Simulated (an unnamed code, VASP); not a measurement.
Two plane-wave programs on BN

```
B N
1.0
     2.49422    0.00154   -0.22289
    -1.23848    2.16503    0.22286
    -0.93432   -0.90562    3.55297
B N
1 1
Cartesian
  1.2497 2.1536 -0.0226
  0.3095 -0.1958 3.4546
```

Alike in both runs: functional PBEsol; k mesh 12 × 12 × 12; no spin polarisation.

The unnamed code relaxed the structure, and its values are those at the end. VASP's run is a single point on that final structure, the one shown.

```csv
,VASP,unnamed code
version,VASP 6.6.1,unnamed code
potentials or method,"VASP PAW PBE potentials, release 64 (B, N)","scalar-relativistic, plane waves, PAW"
plane-wave cutoff (eV),520,420
occupations,"gaussian, width 0.01 eV",fixed
valence electrons in the cell,8,8
```

The unnamed code gave:

* gap on the k mesh at the Fermi level (eV): 4.25
* least direct gap on the mesh (eV): 4.63
* pressure (GPa): 0.0

Q: What did VASP give for the same quantities?

A: gap on the k mesh at the Fermi level (eV): 4.24; least direct gap on the mesh (eV): 4.62; pressure (GPa): 0.3.

VASP's potentials were made for PBE, not for PBEsol. The unnamed code's warnings: near symmetry operations not taken.

Time and hardware:

- unnamed code: 165 s of wall time on 1 thread of an AMD EPYC 7R43 (Zen 3), started by `dft run input.yaml --threads 1 --pin off --max-ram 3072MiB --backend cpu --events-out ev --progress --plain --runs-dir out`.

Each time is that of a single run on a host shared with other jobs, which can slow it. The unnamed code's time covers its whole relaxation, of 10 steps. The unnamed code was a development build.
